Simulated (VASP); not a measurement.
# Si (P2_1/m) in VASP: further runs, part 2 of 2

VASP 6.6.1. Earlier steps stand in the parts before.

**3. Single point, PBE (engineering shear strain xy -0.0600, strain +e along x and -e along y -0.0525)**

INCAR reads:

```
SYSTEM = Si
PREC = Accurate
ENCUT = 520
EDIFF = 1E-6
ISMEAR = 0
SIGMA = 0.05
LREAL = .FALSE.
LASPH = .TRUE.
NELM = 60
ALGO = Normal
ISIF = 2
LWAVE = .FALSE.
LCHARG = .FALSE.
GGA = PE
NBANDS = 16
```

KPOINTS reads:

```
regular mesh
0
G
  12 12 6
  0 0 0
```

POSCAR reads:

```
Si
1.0
    3.6489003888     -0.1155324661      0.0000000000
   -1.9245042451      3.5679958429      0.0000000000
    0.0000000000      0.0000000000      6.3646810974
Si
4
Direct
    0.3333333333      0.6666666667      0.0629320729
    0.6666666667      0.3333333333      0.5629320729
    0.3333333333      0.6666666667      0.4370679271
    0.6666666667      0.3333333333      0.9370679271
```

Potentials or basis: VASP PAW PBE potentials, release 64 (Si).

Started as:

```console
cat potpaw_PBE.64/Si/POTCAR > POTCAR
mpirun -np 1 vasp_std > vasp.out
```

Wall time 2.2 min (1 thread of Intel Xeon 6975P-C (Granite Rapids), shared host); peak memory 0.38 GiB.

The run converged. Its results:

* Free energy: -21.3387 eV
* Pressure: 1.0 GPa
* Largest force: 1.003 eV/Å
* Band gap on the k mesh: zero (bands 8 and 9 overlap by 0.43 eV)

Forces on the atoms (eV/Å):
```
Si   0.651  0.753  0.128
Si  -0.651 -0.753  0.128
Si   0.651  0.753 -0.128
Si  -0.651 -0.753 -0.128
```

Stress tensor (GPa, compression positive):
```
10.16  5.27  0.00
 5.27 -7.12  0.00
 0.00  0.00  0.01
```

Levels at points of the mesh, in eV from the Fermi level:
```
           k point  band 4  band 5  band 6  band 7  band 8  band 9  band 10  band 11  band 12  band 13
(0.00, 0.00, 0.00)   -1.79   -1.22   -0.35   -0.22    0.25    0.39     1.83     2.21     2.55     2.94
(0.50, 0.00, 0.00)   -6.20   -4.43   -3.62   -2.94   -1.95   -0.18     1.51     2.56     2.87     4.82
(0.00, 0.50, 0.00)   -5.76   -4.79   -2.98   -2.30   -0.79    1.19     3.07     3.19     3.72     3.91
(0.50, 0.50, 0.00)   -5.93   -4.61   -3.23   -2.66   -1.38    0.46     2.33     2.97     3.10     4.33
(0.00, 0.00, 0.50)   -4.26   -1.17   -1.17   -0.63   -0.63    1.25     1.25     2.70     2.70     3.90
(0.50, 0.00, 0.50)   -7.30   -2.96   -2.96   -2.32   -2.32    0.32     0.32     1.73     1.73     5.13
(0.00, 0.50, 0.50)   -7.13   -2.60   -2.60   -1.71   -1.71    1.26     1.26     1.99     1.99     6.05
(0.50, 0.50, 0.50)   -7.20   -2.59   -2.59   -2.19   -2.19    0.94     0.94     1.68     1.68     5.52
```

Caveat: the cell differs from its parent crystal (engineering shear strain xy -0.0600, strain +e along x and -e along y -0.0525); semilocal functionals underestimate gaps, so a narrow gap can read as zero; forces of over 1 eV/Å act on the atoms, so gaps and moduli don't describe the material at rest.

**4. Single point, PBE (engineering shear strain xy -0.0200, strain +e along x and -e along y -0.0525)**

INCAR reads:

```
PREC = Accurate
ENCUT = 520
EDIFF = 1E-6
ISMEAR = 0
SIGMA = 0.05
LREAL = False
LASPH = True
NELM = 80
ALGO = Normal
ISIF = 2
LWAVE = False
LCHARG = False
GGA = PE
NBANDS = 16
```

KPOINTS reads:

```
regular mesh
0
Gamma
  12 12 6
```

POSCAR: that of step 3 with these lines changed.

```diff
@@ -2,4 +2,4 @@
 1.0
-    3.6489003888     -0.1155324661      0.0000000000
-   -1.9245042451      3.5679958429      0.0000000000
+    3.6489003888     -0.0385108220      0.0000000000
+   -1.8578015446      3.5294850209      0.0000000000
     0.0000000000      0.0000000000      6.3646810974
```

Started as:

```console
cat potpaw_PBE.64/Si/POTCAR > POTCAR
mpirun -np 1 vasp_std > vasp.out
```

Wall time 2.1 min (1 thread of Intel Xeon 6975P-C (Granite Rapids), shared host); peak memory 0.38 GiB.

It converged, with:

| Property | Result |
| --- | --- |
| Free energy | -21.4104 eV |
| Pressure | 0.8 GPa |
| Largest force | 0.722 eV/Å |
| Band gap on the k mesh | zero (bands 8 and 9 overlap by 0.25 eV) |

Forces in eV/Å, atoms in the order of the input:
```
Si   0.217  0.683  0.087
Si  -0.217 -0.683  0.087
Si   0.217  0.683 -0.087
Si  -0.217 -0.683 -0.087
```

Stress tensor (GPa, compression positive):
```
 9.81  1.72  0.00
 1.72 -7.48  0.00
 0.00  0.00 -0.01
```

Levels at points of the mesh, in eV from the Fermi level:
```csv
k point,band 5,band 6,band 7,band 8,band 9,band 10,band 11,band 12
"(0.00, 0.00, 0.00)",-1.31,-0.48,-0.36,0.14,0.27,1.96,2.09,2.43
"(0.50, 0.00, 0.00)",-4.62,-3.59,-3.01,-1.90,-0.11,1.65,2.62,2.78
"(0.00, 0.50, 0.00)",-4.91,-3.08,-2.46,-0.93,1.06,2.95,3.06,3.61
"(0.50, 0.50, 0.00)",-4.68,-3.46,-2.92,-1.71,0.11,1.92,2.79,2.81
"(0.00, 0.00, 0.50)",-1.31,-1.31,-0.74,-0.74,1.13,1.13,2.80,2.80
"(0.50, 0.00, 0.50)",-2.92,-2.92,-2.45,-2.45,0.40,0.40,1.58,1.58
"(0.00, 0.50, 0.50)",-2.71,-2.71,-1.85,-1.85,1.13,1.13,1.86,1.86
"(0.50, 0.50, 0.50)",-2.78,-2.78,-2.42,-2.42,0.61,0.61,1.56,1.56
```

Caveat: the cell differs from its parent crystal (engineering shear strain xy -0.0200, strain +e along x and -e along y -0.0525); semilocal functionals underestimate gaps, so a narrow gap can read as zero.

**5. Summary**

```csv
cell,gap on the mesh (eV),pressure (GPa),largest force (eV/Å)
"a = 3.718, b = 4.019, c = 6.365 Å, angles 90.0, 90.0, 120.9°, 4 atoms",none,0.6,0.80
"a = 3.651, b = 4.054, c = 6.365 Å, angles 90.0, 90.0, 120.2°, 4 atoms",none,1.0,1.00
"a = 3.649, b = 3.989, c = 6.365 Å, angles 90.0, 90.0, 118.4°, 4 atoms",none,0.8,0.72
```

Alike in all rows: task single point; level PBE; potentials or basis VASP PAW PBE potentials, release 64 (Si); no spin polarisation; k mesh 12 × 12 × 6; cutoff (eV) 520; smearing gaussian 0.05 eV.

Caveats: semilocal functionals underestimate gaps, so a narrow gap can read as zero; forces of over 1 eV/Å act on the atoms, so gaps and moduli don't describe the material at rest (at least some runs).

Absolute energies hang on the potentials; compare differences alone.
